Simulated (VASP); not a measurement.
# GdO (F-43m) in VASP: a series of runs

Runs on GdO. Level: PBEsol+U. Tasks: single point.

All numbers are computed with VASP 6.6.1; they aren't measurements. Logs are shortened: lines on timing, memory, paths and dates and some standing lists are left out, and cuts for length are marked.

## (1) The cell of the first run

The structure is cubic, space group F-43m (No. 216). Conventional cell: a = 5.400 Å, b = 5.400 Å, c = 5.400 Å, α = 90.00°, β = 90.00°, γ = 90.00°. Within 3.1 Å of Gd (site symmetry -43m) lie 4 O at 2.34 Å. Within 3.1 Å of O (site symmetry -43m) lie 4 Gd at 2.34 Å.

## (2) Single point, PBEsol+U, collinear spin, ferromagnetic start

File INCAR:

```
PREC = Accurate
ENCUT = 600
EDIFF = 1E-6
ISMEAR = 0
SIGMA = 0.05
LREAL = F
LASPH = T
NELM = 200
ALGO = Normal
ISIF = 2
LWAVE = F
LCHARG = F
ISPIN = 2
MAGMOM = 7.7 -0.03
LORBIT = 11
NUPDOWN = 7.7
LMAXMIX = 6
LDAU = T
LDAUTYPE = 2
LDAUL = 3 -1
LDAUU = 8 0
LDAUJ = 0 0
LDAUPRINT = 1
GGA = PS
NBANDS = 23
GGA_COMPAT = F
```

File KPOINTS:

```
regular mesh
0
Gamma
  6 6 6
```

File POSCAR:

```
GdO
1.0
    0.0000000000      2.7000000000      2.7000000000
    2.7000000000      0.0000000000      2.7000000000
    2.7000000000      2.7000000000      0.0000000000
Gd O
1 1
Direct
    0.0000000000      0.0000000000      0.0000000000
    0.2500000000      0.2500000000      0.2500000000
```

Potentials or basis: VASP PAW PBE potentials, release 64 (Gd, O).

Run with:

```bash
cat potpaw_PBE.64/Gd/POTCAR potpaw_PBE.64/O/POTCAR > POTCAR
mpirun -np 1 vasp_std > vasp.out
```

OUTCAR:

```text
PREC = Accurate
   ENCUT = 600
   EDIFF = 1E-6
   ISMEAR = 0
   LREAL = F
   LASPH = T
   NELM = 200
   ISIF = 2
   ISPIN = 2
   LORBIT = 11
   NUPDOWN = 7.7
   GGA = PS

 ion  position               nearest neighbor table
   1  0.000  0.000  0.000-   2 2.34   2 2.34   2 2.34   2 2.34
   2  0.250  0.250  0.250-   1 2.34   1 2.34   1 2.34   1 2.34

  LATTYP: Found a face centered cubic cell.
 ALAT       =     5.4000000000

  Lattice vectors:

 A1 = (   0.0000000000,   2.7000000000,   2.7000000000)
 A2 = (   2.7000000000,   0.0000000000,   2.7000000000)
 A3 = (   2.7000000000,   2.7000000000,   0.0000000000)

Analysis of symmetry for initial positions (statically):
=====================================================================
 Subroutine PRICEL returns:
 Original cell was already a primitive cell.

 Routine SETGRP: Setting up the symmetry group for a
 face centered cubic supercell.

 Subroutine GETGRP returns: Found 24 space group operations
 (whereof 24 operations were pure point group operations)
 out of a pool of 48 trial point group operations.

The static configuration has the point symmetry T_d .

Analysis of symmetry for dynamics (positions and initial velocities):
=====================================================================
 Subroutine PRICEL returns:
 Original cell was already a primitive cell.

 Routine SETGRP: Setting up the symmetry group for a
 face centered cubic supercell.

 Subroutine GETGRP returns: Found 24 space group operations
 (whereof 24 operations were pure point group operations)
 out of a pool of 48 trial point group operations.

The dynamic configuration has the point symmetry T_d .

Analysis of structural, dynamic, and magnetic symmetry:
=====================================================================
 Subroutine PRICEL returns:
 Original cell was already a primitive cell.

 Routine SETGRP: Setting up the symmetry group for a
 face centered cubic supercell.

 Subroutine GETGRP returns: Found 24 space group operations
 (whereof 24 operations were pure point group operations)
 out of a pool of 48 trial point group operations.

The overall configuration has the point symmetry T_d .

 Subroutine INISYM returns: Found 24 space group operations
 (whereof 24 operations are pure point group operations),
 and found     1 'primitive' translations

----------------------------------------------------------------------------------------

                                     Primitive cell

  volume of cell :      39.3660

  direct lattice vectors                    reciprocal lattice vectors
     0.000000000  2.700000000  2.700000000    -0.185185185  0.185185185  0.185185185
     2.700000000  0.000000000  2.700000000     0.185185185 -0.185185185  0.185185185
     2.700000000  2.700000000  0.000000000     0.185185185  0.185185185 -0.185185185

[... 115 lines left out ...]
   NGX = 15   NGY = 15   NGZ = 15

atom =   1  type =  1  l = 3

 onsite density matrix

spin component  1

  0.9923 -0.0000 -0.0001 -0.0000  0.0000  0.0000 -0.0000
 -0.0000  0.9977  0.0000 -0.0000 -0.0000  0.0000 -0.0000
 -0.0001  0.0000  0.9924  0.0000 -0.0000  0.0000 -0.0000
 -0.0000 -0.0000  0.0000  0.9923 -0.0000 -0.0000  0.0000
  0.0000 -0.0000 -0.0000 -0.0000  0.9924 -0.0000  0.0001
  0.0000  0.0000  0.0000 -0.0000 -0.0000  0.9925  0.0000
 -0.0000 -0.0000 -0.0000  0.0000  0.0001  0.0000  0.9923

spin component  2

  0.0029 -0.0000 -0.0001  0.0000  0.0000  0.0000 -0.0000
 -0.0000  0.0128 -0.0000 -0.0000 -0.0000 -0.0000 -0.0000
 -0.0001 -0.0000  0.0030  0.0000  0.0000  0.0000  0.0000
  0.0000 -0.0000  0.0000  0.0029 -0.0000 -0.0000 -0.0000
  0.0000 -0.0000  0.0000 -0.0000  0.0030 -0.0000  0.0001
  0.0000 -0.0000  0.0000 -0.0000 -0.0000  0.0030  0.0000
 -0.0000 -0.0000  0.0000 -0.0000  0.0001  0.0000  0.0029

 occupancies and eigenvectors

  o =  0.0029  v =  0.0000  0.0000  0.0000  0.0000  0.0000  0.0000  0.0000  0.0000 -0.0000  0.0000 -1.0000 -0.0001 -0.0000  0.0001      0.0000  0.0000  0.0000  0.0000  0.0000  0.0000  0.0000  0.0000  0.0000  0.0000  0.0000  0.0000  0.0000  0.0000
  o =  0.0029  v =  0.0000  0.0000  0.0000  0.0000  0.0000  0.0000  0.0000  0.0019  0.0000  0.0015  0.0001 -0.6124 -0.0000  0.7906      0.0000  0.0000  0.0000  0.0000  0.0000  0.0000  0.0000  0.0000  0.0000  0.0000  0.0000  0.0000  0.0000  0.0000
  o =  0.0029  v =  0.0000  0.0000  0.0000  0.0000  0.0000  0.0000  0.0000  0.7906  0.0000  0.6124  0.0000  0.0015 -0.0000 -0.0019      0.0000  0.0000  0.0000  0.0000  0.0000  0.0000  0.0000  0.0000  0.0000  0.0000  0.0000  0.0000  0.0000  0.0000
  o =  0.0030  v =  0.0000  0.0000  0.0000  0.0000  0.0000  0.0000  0.0000  0.0005  0.0000 -0.0006 -0.0000  0.7906  0.0019  0.6124      0.0000  0.0000  0.0000  0.0000  0.0000  0.0000  0.0000  0.0000  0.0000  0.0000  0.0000  0.0000  0.0000  0.0000
  o =  0.0030  v =  0.0000  0.0000  0.0000  0.0000  0.0000  0.0000  0.0000 -0.0201 -0.0000  0.0259  0.0000  0.0015 -0.9995  0.0012      0.0000  0.0000  0.0000  0.0000  0.0000  0.0000  0.0000  0.0000  0.0000  0.0000  0.0000  0.0000  0.0000  0.0000
  o =  0.0030  v =  0.0000  0.0000  0.0000  0.0000  0.0000  0.0000  0.0000  0.6120 -0.0000 -0.7901  0.0000 -0.0005 -0.0328 -0.0004      0.0000  0.0000  0.0000  0.0000  0.0000  0.0000  0.0000  0.0000  0.0000  0.0000  0.0000  0.0000  0.0000  0.0000
  o =  0.0128  v =  0.0000  0.0000  0.0000  0.0000  0.0000  0.0000  0.0000 -0.0000  1.0000 -0.0000 -0.0000 -0.0000 -0.0000 -0.0000      0.0000  0.0000  0.0000  0.0000  0.0000  0.0000  0.0000  0.0000  0.0000  0.0000  0.0000  0.0000  0.0000  0.0000
  o =  0.9923  v = -0.7906 -0.0000 -0.6124 -0.0000  0.0000  0.0000 -0.0000  0.0000  0.0000  0.0000  0.0000  0.0000  0.0000  0.0000      0.0000  0.0000  0.0000  0.0000  0.0000  0.0000  0.0000  0.0000  0.0000  0.0000  0.0000  0.0000  0.0000  0.0000
  o =  0.9923  v =  0.0000  0.0000 -0.0000 -0.0451 -0.6117  0.0000  0.7898  0.0000  0.0000  0.0000  0.0000  0.0000  0.0000  0.0000      0.0000  0.0000  0.0000  0.0000  0.0000  0.0000  0.0000  0.0000  0.0000  0.0000  0.0000  0.0000  0.0000  0.0000
  o =  0.9923  v =  0.0000 -0.0000  0.0000 -0.9990  0.0276 -0.0000 -0.0357  0.0000  0.0000  0.0000  0.0000  0.0000  0.0000  0.0000      0.0000  0.0000  0.0000  0.0000  0.0000  0.0000  0.0000  0.0000  0.0000  0.0000  0.0000  0.0000  0.0000  0.0000
  o =  0.9925  v =  0.0000 -0.0000  0.0000 -0.0000  0.0024  1.0000  0.0018  0.0000  0.0000  0.0000  0.0000  0.0000  0.0000  0.0000      0.0000  0.0000  0.0000  0.0000  0.0000  0.0000  0.0000  0.0000  0.0000  0.0000  0.0000  0.0000  0.0000  0.0000
  o =  0.9925  v =  0.6124 -0.0000 -0.7906 -0.0000  0.0000  0.0000 -0.0000  0.0000  0.0000  0.0000  0.0000  0.0000  0.0000  0.0000      0.0000  0.0000  0.0000  0.0000  0.0000  0.0000  0.0000  0.0000  0.0000  0.0000  0.0000  0.0000  0.0000  0.0000
  o =  0.9925  v =  0.0000  0.0000 -0.0000 -0.0000  0.7906 -0.0030  0.6124  0.0000  0.0000  0.0000  0.0000  0.0000  0.0000  0.0000      0.0000  0.0000  0.0000  0.0000  0.0000  0.0000  0.0000  0.0000  0.0000  0.0000  0.0000  0.0000  0.0000  0.0000
  o =  0.9977  v =  0.0000  1.0000 -0.0000 -0.0000  0.0000  0.0000 -0.0000  0.0000  0.0000  0.0000  0.0000  0.0000  0.0000  0.0000      0.0000  0.0000  0.0000  0.0000  0.0000  0.0000  0.0000  0.0000  0.0000  0.0000  0.0000  0.0000  0.0000  0.0000

 number of electron      24.0000004 magnetization       7.6999992

 Free energy of the ion-electron system (eV)
  ---------------------------------------------------
  ext. energy  EPLUGINS =         0.00000000
  ---------------------------------------------------
  free energy    TOTEN  =       -22.18225723 eV

  energy without entropy =      -22.17754487  energy(sigma->0) =      -22.17990105

 E-fermi :   4.5578     XC(G=0): -10.3243

 val. band max:        4.4764558928   @ k =  -0.1667   0.1667   0.0000
 cond. band min:       3.9197253840   @ k =   0.3333   0.1667   0.0000
 fundamental gap:     -0.5567305088
 Fermi energy:         3.9127065088

 spin component 1

 k-point     1 :       0.0000    0.0000    0.0000
  band No.  band energies     occupation
      1     -41.9263      1.00000
      2     -19.1270      1.00000
      3     -19.1270      1.00000
      4     -19.1270      1.00000
      5     -15.3937      1.00000
      6      -5.4022      1.00000
[... 405 lines left out ...]
     22      11.7828      0.00000
     23      13.5222      0.00000
 Fermi energy:         4.5578006678

 spin component 2

 k-point     1 :       0.0000    0.0000    0.0000
  band No.  band energies     occupation
      1     -38.6964      1.00000
      2     -16.7540      1.00000
      3     -16.7540      1.00000
      4     -16.7540      1.00000
      5     -15.3209      1.00000
      6      -1.5865      1.00000
[... 405 lines left out ...]
     22      13.2212      0.00000
     23      14.6871      0.00000

------------------------ aborting loop because EDIFF is reached ----------------------------------------

  FORCE on cell =-STRESS in cart. coord.  units (eV):
  Direction    XX          YY          ZZ          XY          YZ          ZX
  --------------------------------------------------------------------------------------
  -------------------------------------------------------------------------------------
  Total       -0.8781048     -0.8781048     -0.8781048     -0.0000000      0.0000000     -0.0000000
  in kB      -35.7384431    -35.7384431    -35.7384431     -0.0000000      0.0000000     -0.0000000
  external PRESSURE =     -35.7384431 kB  Pullay stress =       0.0000000 kB

 VOLUME and BASIS-vectors are now :
 -----------------------------------------------------------------------------
  energy-cutoff  :      600.00
  volume of cell :       39.37
      direct lattice vectors                 reciprocal lattice vectors
     0.000000000  2.700000000  2.700000000    -0.185185185  0.185185185  0.185185185
     2.700000000  0.000000000  2.700000000     0.185185185 -0.185185185  0.185185185
     2.700000000  2.700000000  0.000000000     0.185185185  0.185185185 -0.185185185

 POSITION                                       TOTAL-FORCE (eV/Angst)
 -----------------------------------------------------------------------------------
      0.00000      0.00000      0.00000        -0.000000     -0.000000      0.000000
      1.35000      1.35000      1.35000         0.000000      0.000000     -0.000000
 -----------------------------------------------------------------------------------
    total drift:                               -0.000000     -0.000000     -0.000000

  FREE ENERGIE OF THE ION-ELECTRON SYSTEM (eV)
  ---------------------------------------------------
  free  energy   TOTEN  =       -22.1822572261 eV

  energy  without entropy=      -22.1775448747  energy(sigma->0) =      -22.17990105

 total charge

# of ion       s       p       d       f       tot
--------------------------------------------------
    1        2.035   5.622   0.511   6.975  15.143
    2        1.562   3.412   0.000   0.000   4.975
--------------------------------------------------
tot          3.597   9.034   0.511   6.975  20.117

 magnetization (x)

# of ion       s       p       d       f       tot
--------------------------------------------------
    1        0.001  -0.053   0.186   6.916   7.050
    2       -0.001  -0.034   0.000   0.000  -0.035
--------------------------------------------------
tot         -0.001  -0.087   0.186   6.916   7.015
```

Run time: 40 s. Hardware: 1 thread of Intel Xeon (Emerald Rapids), shared host; peak memory 0.22 GiB.

Results:

* Free energy: -22.1823 eV
* Pressure: -3.6 GPa
* Net moment: 7.70 μB per cell
* Site moments: Gd +7.05; O -0.04 μB
* Valence electrons inside the program's atomic spheres: Gd 15.14; O 4.97

Eigenvalues of the final occupation matrices:
| site | spin | trace | eigenvalues |
| --- | --- | --- | --- |
| site 1 f | 1 | 6.95 | 0.99 0.99 0.99 0.99 0.99 0.99 1.00 |
| site 1 f | 2 | 0.03 | 0.00 0.00 0.00 0.00 0.00 0.00 0.01 |

Caveat: the cell stands under tension; the PAW data sets were made with another functional, which shifts forces and pressure a little; spin-orbit coupling is left out, which moves the levels of the heavy elements; the total moment is fixed, so each spin has its own Fermi level and the state may be an excited one; a cell with one magnetic atom can't hold antiferromagnetic order, which such compounds often take. The state reached can hang on the start; a lower one may exist.

## (3) Single point, PBEsol+U, collinear spin

File INCAR:

```
SYSTEM = GdO
PREC = Accurate
ENCUT = 600
EDIFF = 1E-6
ISMEAR = 0
SIGMA = 0.05
LREAL = .False.
LASPH = .True.
NELM = 200
ALGO = Normal
ISIF = 2
LWAVE = .False.
LCHARG = .False.
ISPIN = 2
MAGMOM = 7.31 -0.57
LORBIT = 11
NUPDOWN = 5.25
LMAXMIX = 6
LDAU = .True.
LDAUTYPE = 2
LDAUL = 3 -1
LDAUU = 8 0
LDAUJ = 0 0
LDAUPRINT = 1
GGA = PS
NBANDS = 23
GGA_COMPAT = .False.
```

File KPOINTS:

```
Automatic mesh
0
Gamma
  6 6 6
  0 0 0
```

POSCAR is that of step 2.

Potentials or basis: VASP PAW PBE potentials, release 64 (Gd, O).

Run with:

```bash
cat potpaw_PBE.64/Gd/POTCAR potpaw_PBE.64/O/POTCAR > POTCAR
mpirun -np 1 vasp_std > vasp.out
```

Wall time 2.5 min (1 thread of Intel Xeon (Emerald Rapids), shared host); peak memory 0.22 GiB.

Results (log left out):

```
Free energy                                           : -19.8966 eV
Pressure                                              : 0.2 GPa
Net moment                                            : 5.25 μB per cell
Site moments                                          : Gd +6.52; O -0.44 μB
Valence electrons inside the program's atomic spheres : Gd 15.16; O 4.94
```

Eigenvalues of the final occupation matrices:
```tsv
site	spin	trace	eigenvalues
site 1 f	1	6.94	0.99 0.99 0.99 0.99 0.99 0.99 0.99
site 1 f	2	0.06	0.00 0.00 0.00 0.01 0.01 0.01 0.04
```

Caveat: the moment is held away from its start; the PAW data sets were made with another functional, which shifts forces and pressure a little; spin-orbit coupling is left out, which moves the levels of the heavy elements; the total moment is fixed, so each spin has its own Fermi level and the state may be an excited one; a cell with one magnetic atom can't hold antiferromagnetic order, which such compounds often take.
